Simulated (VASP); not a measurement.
# Fe (Fd-3m) in VASP: further runs, part 2 of 3

VASP 6.6.1. The steps go on from the part before.

**3. Single point, PBE**

This run uses another cell than the first one, of 15.05 Å³/atom.

The input, INCAR:

```
SYSTEM = Fe
PREC     = Accurate       ! precision mode
ENCUT    = 520            ! plane-wave cutoff, eV
EDIFF    = 1E-6           ! SCF threshold, eV
ISMEAR   = -1             ! smearing method
SIGMA    = 0.06122561905347299 ! smearing width, eV
LREAL    = .FALSE.        ! projectors in reciprocal space
LASPH    = .TRUE.         ! aspherical terms in the spheres
NELM     = 60             ! most SCF steps
ALGO     = Normal         ! electronic algorithm
ISIF     = 2              ! what is computed and relaxed
LWAVE    = .FALSE.        ! write WAVECAR
LCHARG   = .FALSE.        ! write CHGCAR
GGA      = PE             ! functional
NBANDS   = 15             ! bands
```

The input, KPOINTS:

```
regular mesh
0
G
  38 38 38
  0 0 0
```

The input, POSCAR:

```
Fe
1.0
    0.0000000000      2.4687696124      2.4687696124
    2.4687696124      0.0000000000      2.4687696124
    2.4687696124      2.4687696124      0.0000000000
Fe
2
Direct
    0.0000000000      0.0000000000      0.0000000000
    0.2500000000      0.2500000000      0.2500000000
```

Potentials or basis: VASP PAW PBE potentials, release 64 (Fe).

The run is started by

```console
$ cat potpaw_PBE.64/Fe/POTCAR > POTCAR
$ mpirun -np 1 vasp_std > vasp.out
```

OUTCAR:

```text
SYSTEM = Fe
   PREC = Accurate
   ENCUT = 520
   EDIFF = 1E-6
   ISMEAR = -1
   LREAL = .FALSE.
   LASPH = .TRUE.
   NELM = 60
   ISIF = 2
   GGA = PE

 ion  position               nearest neighbor table
   1  0.000  0.000  0.000-   2 2.14   2 2.14   2 2.14   2 2.14
   2  0.250  0.250  0.250-   1 2.14   1 2.14   1 2.14   1 2.14

  LATTYP: Found a face centered cubic cell.
 ALAT       =     4.9375392248

  Lattice vectors:

 A1 = (   0.0000000000,   2.4687696124,   2.4687696124)
 A2 = (   2.4687696124,   0.0000000000,   2.4687696124)
 A3 = (   2.4687696124,   2.4687696124,   0.0000000000)

Analysis of symmetry for initial positions (statically):
=====================================================================
 Subroutine PRICEL returns:
 Original cell was already a primitive cell.

 Routine SETGRP: Setting up the symmetry group for a
 face centered cubic supercell.

 Subroutine GETGRP returns: Found 48 space group operations
 (whereof 24 operations were pure point group operations)
 out of a pool of 48 trial point group operations.

The static configuration has the point symmetry T_d .
 The point group associated with its full space group is O_h .

Analysis of symmetry for dynamics (positions and initial velocities):
=====================================================================
 Subroutine PRICEL returns:
 Original cell was already a primitive cell.

 Routine SETGRP: Setting up the symmetry group for a
 face centered cubic supercell.

 Subroutine GETGRP returns: Found 48 space group operations
 (whereof 24 operations were pure point group operations)
 out of a pool of 48 trial point group operations.

The dynamic configuration has the point symmetry T_d .
 The point group associated with its full space group is O_h .

 Subroutine INISYM returns: Found 48 space group operations
 (whereof 24 operations are pure point group operations),
 and found     1 'primitive' translations

----------------------------------------------------------------------------------------

                                     Primitive cell

  volume of cell :      30.0934

  direct lattice vectors                    reciprocal lattice vectors
     0.000000000  2.468769612  2.468769612    -0.202530037  0.202530037  0.202530037
     2.468769612  0.000000000  2.468769612     0.202530037 -0.202530037  0.202530037
     2.468769612  2.468769612  0.000000000     0.202530037  0.202530037 -0.202530037

  length of vectors
     3.491367468  3.491367468  3.491367468     0.350792313  0.350792313  0.350792313

  position of ions in fractional coordinates (direct lattice)
     0.000000000  0.000000000  0.000000000
     0.250000000  0.250000000  0.250000000

  ion indices of the primitive-cell ions
   primitive index   ion index
                 1           1
                 2           2

----------------------------------------------------------------------------------------

 KPOINTS: regular mesh

Automatic generation of k-mesh.
 Grid dimensions read from file:
 generate k-points for:   38   38   38

[... 24 lines left out ...]
  0.105263  0.000000  0.000000      8.000000
  0.131579  0.000000  0.000000      8.000000
[... 16 lines left out ...]
  0.078947  0.026316  0.000000     24.000000
  0.105263  0.026316  0.000000     24.000000
 [... further k-points ...]
   k-points           NKPTS =   1440   k-points in BZ     NKDIM =   1440   number of bands    NBANDS=     15
   number of dos      NEDOS =    301   number of ions     NIONS =      2
   total plane-waves  NPLWV =  21952
   dimension x,y,z NGX =    28 NGY =   28 NGZ =   28
   dimension x,y,z NGXF=    56 NGYF=   56 NGZF=   56
   ions per type =               2
   NGX,Y,Z   is equivalent  to a cutoff of  13.33, 13.33, 13.33 a.u.
   NGXF,Y,Z  is equivalent  to a cutoff of  26.67, 26.67, 26.67 a.u.
 SYSTEM =  Fe
   PREC   = accura    normal or accurate (medium, high low for compatibility)
   ISTART =      0    job   : 0-new  1-cont  2-samecut
   ICHARG =      2    charge: 1-file 2-atom 10-const
   ISPIN  =      1    spin polarized calculation?
   LNONCOLLINEAR =      F non collinear calculations
   LSORBIT =      F    spin-orbit coupling
   LASPH  =      T    aspherical Exc in radial PAW
   ENCUT  =  520.0 eV  38.22 Ry    6.18 a.u.   6.49  6.49  6.49*2*pi/ulx,y,z
   NELM   =     60;   NELMIN=  2; NELMDL= -5     # of ELM steps
   EDIFF  = 0.1E-05   stopping-criterion for ELM
   LREAL  =      F    real-space projection
   EDIFFG = 0.1E-04   stopping-criterion for IOM
   NSW    =      0    number of steps for IOM
   IBRION =     -1    ionic relax: 0-MD 1-quasi-New 2-CG
   NFREE  =      0    steps in history (QN), initial steepest desc. (CG)
   ISIF   =      2    stress and relaxation
   ISYM   =      2    0-nonsym 1-usesym 2-fastsym
   POTIM  = 0.5000    time-step for ionic-motion
   TEBEG  =    0.0;   TEEND  =   0.0 temperature during run
   PSTRESS=    0.0 pullay stress
   NELECT =      16.0000    total number of electrons
   NUPDOWN=      -1.0000    fix difference up-down
   EMIN   =  10.00;   EMAX   =-10.00  energy-range for DOS
   EFERMI =   0.00;   METHOD = LEGACY
   ISMEAR =    -1;   SIGMA  =   0.06  broadening in eV -4-tet -1-fermi 0-gaus
   EFERMI_NEDOS =   21; number of points for ismear=-14 and -15
   IALGO  =     38    algorithm
   IMIX   =      4    mixing-type and parameters
     AMIX     =   0.40;   BMIX     =  1.00
     AMIX_MAG =   1.60;   BMIX_MAG =  1.00
  volume/ion in A,a.u.               =      15.05       101.54
  Fermi-wavevector in a.u.,A,eV,Ry     =   1.326247  2.506243 23.931694  1.758930
  Thomas-Fermi vector in A             =   2.455648
   LORBIT       =      0    0 simple, 1 ext, 2 COOP (PROOUT), +10 PAW based schemes
   GGA     = PE    functional components
   LHFCALC =     F    Hartree Fock is set to
   AEXX    =    0.0000 exact exchange contribution
   IVDW    =     0    specifies the selected vdW correction
   LEPSILON=     F    determine dielectric tensor
   LRPA    =     F    only Hartree local field effects (RPA)
 non-spin polarized calculation
  energy-cutoff  :      520.00
  volume of cell :       30.09
 maximum number of plane-waves:       869
 NGX is ok and might be reduce to    28
   NGX = 13   NGY = 13   NGZ = 13

 number of electron      15.9999992 magnetization

 Free energy of the ion-electron system (eV)
  ---------------------------------------------------
  ext. energy  EPLUGINS =         0.00000000
  ---------------------------------------------------
  free energy    TOTEN  =       -13.97779322 eV

  energy without entropy =      -13.94460814  energy(sigma->0) =      -13.96120068

 E-fermi :   3.2713     XC(G=0): -11.3146

 val. band max:        3.2709740735   @ k =   0.3421   0.2368   0.0526
 cond. band min:       3.2713419662   @ k =  -0.4211   0.0526   0.0000
 fundamental gap:      0.0003678927
 Fermi energy:         3.2713367033

 k-point     1 :       0.0000    0.0000    0.0000
  band No.  band energies     occupation
      1      -3.1931      2.00000
      2       0.6818      2.00000
      3       0.6818      2.00000
      4       0.9406      2.00000
      5       0.9406      2.00000
      6       0.9406      2.00000
      7       2.8988      1.99546
      8       2.8988      1.99546
      9       2.8988      1.99546
     10       4.4295      0.00000
     11       4.4295      0.00000
     12      17.1580      0.00000
     13      17.1580      0.00000
     14      17.1580      0.00000
[... 401 lines left out ...]
      2       0.5361      2.00000
      3       0.6341      2.00000
      4       0.9532      2.00000
      5       1.0499      2.00000
      6       1.1245      2.00000
      7       2.7718      1.99943
      8       2.8876      1.99622
      9       2.9090      1.99463
     10       4.4047      0.00000
     11       4.4506      0.00000
     12      14.3629      0.00000
     13      15.6580      0.00000
     14      16.4152      0.00000
     15      17.9119      0.00000

 [... further k-points ...]

------------------------ aborting loop because EDIFF is reached ----------------------------------------

  FORCE on cell =-STRESS in cart. coord.  units (eV):
  Direction    XX          YY          ZZ          XY          YZ          ZX
  --------------------------------------------------------------------------------------
  -------------------------------------------------------------------------------------
  Total       -1.2487246     -1.2487246     -1.2487246      0.0000000      0.0000000     -0.0000000
  in kB      -66.4822291    -66.4822291    -66.4822291      0.0000000      0.0000000     -0.0000000
  external PRESSURE =     -66.4822291 kB  Pullay stress =       0.0000000 kB

 VOLUME and BASIS-vectors are now :
 -----------------------------------------------------------------------------
  energy-cutoff  :      520.00
  volume of cell :       30.09
      direct lattice vectors                 reciprocal lattice vectors
     0.000000000  2.468769612  2.468769612    -0.202530037  0.202530037  0.202530037
     2.468769612  0.000000000  2.468769612     0.202530037 -0.202530037  0.202530037
     2.468769612  2.468769612  0.000000000     0.202530037  0.202530037 -0.202530037

 POSITION                                       TOTAL-FORCE (eV/Angst)
 -----------------------------------------------------------------------------------
      0.00000      0.00000      0.00000        -0.000000     -0.000000     -0.000000
      1.23438      1.23438      1.23438         0.000000      0.000000      0.000000
 -----------------------------------------------------------------------------------
    total drift:                                0.000000      0.000000      0.000000

  FREE ENERGIE OF THE ION-ELECTRON SYSTEM (eV)
  ---------------------------------------------------
  free  energy   TOTEN  =       -13.9777932190 eV

  energy  without entropy=      -13.9446081396  energy(sigma->0) =      -13.96120068
```

It took 16 min on 1 thread of Intel Xeon 8259CL, shared host; peak memory 0.66 GiB.

What came out:

| Property | Result |
| --- | --- |
| Free energy | -13.9778 eV |
| Pressure | -6.6 GPa |
| Band gap on the k mesh | zero (bands 8 and 9 overlap by 0.72 eV) |

Caveat: the cell stands under tension; the run has no spin polarisation. Spin polarisation is off, so any magnetic state and its effect on volume and gap are missing.

[end of part 2 of 3]
